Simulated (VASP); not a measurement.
# WSe2 (P6_3/mmc) in VASP: notebook, part 3 of 3

VASP 6.6.1. The steps go on from the part before.

## 4. Relaxation of cell and atoms, PBEsol

This run uses another cell than the first one, of 20.26 Å³/atom.

The input, INCAR:

```
PREC = Accurate ; ENCUT = 600
EDIFF = 1E-6 ; ISMEAR = -1
SIGMA = 0.08 ; LREAL = False
LASPH = True ; NELM = 100
ALGO = Normal ; ISIF = 3
LWAVE = False ; LCHARG = False
GGA = PS ; IBRION = 2
NSW = 100 ; EDIFFG = -0.002
```

The input, KPOINTS:

```
Automatic mesh
0
Gamma
  10 10 4
```

The input, POSCAR:

```
WSe2
1.0
    3.2900000000      0.0000000000      0.0000000000
   -1.6450000000      2.8492235785      0.0000000000
    0.0000000000      0.0000000000     12.9700000000
W Se
2 4
Direct
    0.3333333333      0.6666666667      0.2500000000
    0.6666666667      0.3333333333      0.7500000000
    0.3333333333      0.6666666667      0.6210000000
    0.6666666667      0.3333333333      0.1210000000
    0.3333333333      0.6666666667      0.8790000000
    0.6666666667      0.3333333333      0.3790000000
```

Potentials or basis: VASP PAW PBE potentials, release 64 (W_sv, Se).

Started as:

```sh
$ cat potpaw_PBE.64/W_sv/POTCAR potpaw_PBE.64/Se/POTCAR > POTCAR
$ mpirun -np 1 vasp_std > vasp.out
```

OUTCAR:

```text
PREC = Accurate
   ENCUT = 600
   EDIFF = 1E-6
   ISMEAR = -1
   LREAL = False
   LASPH = True
   NELM = 100
   ISIF = 3
   GGA = PS
   IBRION = 2
   NSW = 100
   EDIFFG = -0.002

 ion  position               nearest neighbor table
   1  0.333  0.667  0.250-   4 2.53   6 2.53   4 2.53   6 2.53   4 2.53   6 2.53
   2  0.667  0.333  0.750-   3 2.53   5 2.53   3 2.53   5 2.53   3 2.53   5 2.53
   3  0.333  0.667  0.621-   2 2.53   2 2.53   2 2.53
   4  0.667  0.333  0.121-   1 2.53   1 2.53   1 2.53
   5  0.333  0.667  0.879-   2 2.53   2 2.53   2 2.53
   6  0.667  0.333  0.379-   1 2.53   1 2.53   1 2.53

  LATTYP: Found a hexagonal cell.
 ALAT       =     3.2900000000
 C/A-ratio  =     3.9422492401

  Lattice vectors:

 A1 = (   3.2900000000,   0.0000000000,   0.0000000000)
 A2 = (  -1.6450000000,   2.8492235785,   0.0000000000)
 A3 = (   0.0000000000,   0.0000000000,  12.9700000000)

Analysis of symmetry for initial positions (statically):
=====================================================================
 Subroutine PRICEL returns:
 Original cell was already a primitive cell.

 Routine SETGRP: Setting up the symmetry group for a
 hexagonal supercell.

 Subroutine GETGRP returns: Found 24 space group operations
[... 290 lines left out ...]
  free  energy   TOTEN  =       -46.5472472571 eV

  energy  without entropy=      -46.5471413119  energy(sigma->0) =      -46.54719428

[... ionic steps 4 to 11 ...]

--------------------------------------- Ionic step       12  -------------------------------------------

 number of electron      52.0000001 magnetization

------------------------ aborting loop because EDIFF is reached ----------------------------------------
[... 75 lines left out ...]
--------------------------------------- Ionic step       14  -------------------------------------------

 number of electron      52.0000001 magnetization

 Free energy of the ion-electron system (eV)
  ---------------------------------------------------
  ext. energy  EPLUGINS =         0.00000000
  ---------------------------------------------------
  free energy    TOTEN  =       -46.55211487 eV

  energy without entropy =      -46.55204406  energy(sigma->0) =      -46.55207947

 E-fermi :   6.4009     XC(G=0): -10.8228

 val. band max:        5.9184560028   @ k =   0.0000   0.0000   0.0000
 cond. band min:       6.9814503812   @ k =   0.2000   0.2000   0.0000
 fundamental gap:      1.0629943784
 Fermi energy:         6.4008977534

 k-point     1 :       0.0000    0.0000    0.0000
  band No.  band energies     occupation
      1     -68.2551      2.00000
      2     -68.2550      2.00000
      3     -32.5165      2.00000
      4     -32.5165      2.00000
      5     -32.3691      2.00000
      6     -32.3691      2.00000
[... 805 lines left out ...]
     30       8.6203      0.00000
     31       9.1520      0.00000

 [... further k-points ...]

------------------------ aborting loop because EDIFF is reached ----------------------------------------

  FORCE on cell =-STRESS in cart. coord.  units (eV):
  Direction    XX          YY          ZZ          XY          YZ          ZX
  --------------------------------------------------------------------------------------
  -------------------------------------------------------------------------------------
  Total        0.0032957      0.0032957      0.0018244      0.0000000      0.0000000      0.0000000
  in kB        0.0429875      0.0429875      0.0237964      0.0000000      0.0000000      0.0000000
  external PRESSURE =       0.0365905 kB  Pullay stress =       0.0000000 kB
[... 21 lines left out ...]
  FREE ENERGIE OF THE ION-ELECTRON SYSTEM (eV)
  ---------------------------------------------------
  free  energy   TOTEN  =       -46.5521148692 eV

  energy  without entropy=      -46.5520440639  energy(sigma->0) =      -46.55207947

 reached required accuracy - stopping structural energy minimisation
```

OSZICAR:

```text
N       E                     dE             d eps       ncg     rms          rms(c)
DAV:   1     0.539910897767E+03    0.53991E+03   -0.30261E+04  2908   0.181E+03
[... 129 lines left out ...]
DAV:   1    -0.465530967567E+02   -0.11464E-02   -0.35786E-02  2625   0.145E+00    0.317E-01
DAV:   2    -0.465523482084E+02    0.74855E-03   -0.23003E-03  2688   0.342E-01    0.885E-02
DAV:   3    -0.465521362272E+02    0.21198E-03   -0.47819E-04  3057   0.126E-01    0.414E-02
DAV:   4    -0.465521202208E+02    0.16006E-04   -0.84130E-05  2980   0.524E-02    0.263E-02
DAV:   5    -0.465521162707E+02    0.39501E-05   -0.10724E-05  3032   0.173E-02    0.128E-02
DAV:   6    -0.465521148458E+02    0.14248E-05   -0.31721E-06  2092   0.112E-02    0.173E-03
DAV:   7    -0.465521148692E+02   -0.23354E-07   -0.35677E-07  1491   0.431E-03
  14 F= -.46552115E+02 E0= -.46552079E+02  d E =-.971552E-05
```

It took 12 min on 1 thread of AMD EPYC 9R45 (Zen 5), shared host; peak memory 0.37 GiB.

Results:

- Free energy: -46.5521 eV
- Relaxed volume: 20.47 Å³/atom
- Relaxed cell: a = 3.274 Å, b = 3.274 Å, c = 13.233 Å, α = 90.00°, β = 90.00°, γ = 120.00°
- Space group after relaxing (to 0.1 Å): P6_3/mmc (No. 194)
- Energy gained by relaxing: 1.4 meV/atom
- Ionic steps: 14
- Pressure after relaxing: 0.0 GPa
- Band gap on the k mesh: 1.06 eV (least direct gap 1.85 eV)

The path:
| step | energy change (eV) | largest force (eV/Å) | pressure (GPa) | volume (Å³) |
| --- | --- | --- | --- | --- |
| 1 | 0.0000 | 0.0718 | -0.83 | 121.58 |
| 2 | 0.0009 | 0.1618 | 1.58 | 119.75 |
| 3 | -0.0036 | 0.0370 | 0.29 | 120.71 |
| 4 | -0.0051 | 0.0723 | 0.03 | 120.78 |
| 5 | -0.0052 | 0.0501 | 0.07 | 120.76 |
| 6 | -0.0057 | 0.0461 | 0.07 | 120.91 |
| 7 | -0.0068 | 0.0335 | 0.04 | 121.33 |
| 8 | -0.0082 | 0.0086 | 0.01 | 122.19 |
| 9 | -0.0076 | 0.0414 | 0.00 | 123.91 |
| 10 | -0.0084 | 0.0121 | 0.01 | 122.82 |
| 11 | -0.0079 | 0.0636 | -0.32 | 123.11 |
| 12 | -0.0084 | 0.0011 | -0.05 | 122.87 |
| 13 | -0.0083 | 0.0111 | 0.19 | 122.67 |
| 14 | -0.0084 | 0.0014 | 0.00 | 122.83 |

Final structure:
```
W Se
1.0
     3.27383    0.00000    0.00000
    -1.63691    2.83522    0.00000
     0.00000    0.00000   13.23341
W Se
2 4
Direct
  0.33333 0.66667 0.25000
  0.66667 0.33333 0.75000
  0.33333 0.66667 0.62331
  0.66667 0.33333 0.12331
  0.33333 0.66667 0.87669
  0.66667 0.33333 0.37669
```

Caveat: the PAW data sets were made with another functional, which shifts forces and pressure a little; spin-orbit coupling is left out, which moves the levels of the heavy elements; this functional lacks dispersion, which binds layers or chains, so the pressure and a relaxed spacing across them are unreliable.

## 5. Summary

| task | cell | k mesh | cutoff (eV) | smearing | gap on the mesh (eV) | pressure (GPa) | largest force (eV/Å) |
| --- | --- | --- | --- | --- | --- | --- | --- |
| single point | a = 3.271, b = 3.271, c = 13.223 Å, angles 90.0, 90.0, 120.0°, 6 atoms, atomic positions A | 8 × 8 × 2 | 520 | gaussian 0.01 eV | 1.15 | 0.4 | 0.06 |
| single point | a = 3.271, b = 3.271, c = 13.223 Å, angles 90.0, 90.0, 120.0°, 6 atoms, atomic positions A | 10 × 10 × 4 | 520 | fermi-dirac 0.08 eV | 1.06 | 0.4 | 0.06 |
| relaxation of cell and atoms | relaxed from a = 3.290, b = 3.290, c = 12.970 Å, angles 90.0, 90.0, 120.0°, 6 atoms, atomic positions B | 10 × 10 × 4 | 600 | fermi-dirac 0.08 eV | 1.06 | 0.0 | - |

Alike in all rows: level PBEsol; potentials or basis VASP PAW PBE potentials, release 64 (W_sv, Se); no spin polarisation.

Caveats: the PAW data sets were made with another functional, which shifts forces and pressure a little; spin-orbit coupling is left out, which moves the levels of the heavy elements; this functional lacks dispersion, which binds layers or chains, so the pressure and a relaxed spacing across them are unreliable.

Total energies depend on the potentials used, so only differences within one code and one set of settings carry meaning.

## 6. Against experiment

Step 2. Measured gap of WSe2: 1.3 eV (indirect; “Time-resolved XUV ARPES with tunable 24–33 eV laser pulses at 30 meV resolution”, 2019, pmc:6684652). This calculation gives 1.15 eV (-0.15 eV). Spin-orbit coupling on Se, W is left out. The value is that of PBEsol on a finite k mesh, which can miss the band edges, without temperature or zero-point motion. Semilocal functionals fall short of measured gaps as a rule.
